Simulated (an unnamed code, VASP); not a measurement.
**One calculation of Ir, two programs**

```xyz
1
Lattice="0.0000 1.9549 1.9549 1.9549 0.0000 1.9549 1.9549 1.9549 0.0000" Properties=species:S:1:pos:R:3 pbc="T T T"
Ir    0.0000    0.0000    0.0000
```

Alike in both runs: task single point; functional LDA; k mesh 22 × 22 × 22; occupations gaussian, width 0.15 eV; no spin polarisation.

```csv
,VASP,unnamed code
version,VASP 6.6.1,unnamed code
potentials or method,"VASP PAW LDA potentials, release 64 (Ir_sv_GW), cutoff 500 eV","scalar-relativistic, plane waves, PAW"
valence electrons in the cell,17,17
```

```tsv
	VASP	unnamed code	unnamed code less VASP
gap on the k mesh at the Fermi level (eV)	none	none	-
pressure (GPa)	-27.3	-25.5	+1.78
```

LDA's correlation is that of Perdew and Zunger in VASP and of Perdew and Wang (1992) in the unnamed code. A gap of «none» marks a metal or a gap that the smearing closes.

Neither program's run includes spin-orbit coupling.

Cost of the runs:

|  | VASP | unnamed code |
| --- | --- | --- |
| wall time | not given | 3.9 s |
| run on | 1 core | 1 thread |
| processor | Intel Xeon 6975P-C (Granite Rapids) | Intel Xeon Platinum 8223CL (Skylake/Cascade Lake) |
| launch command | `mpirun -np 1 vasp_std > vasp.out` | `dft run input.yaml --threads 1 --pin off --max-ram 2048MiB --backend cpu --events-out ev --progress --plain --runs-dir out` |

Each run was timed once on a host shared with other jobs, which can slow it. A run may also have computed things that aren't shown. The unnamed code was a development build.
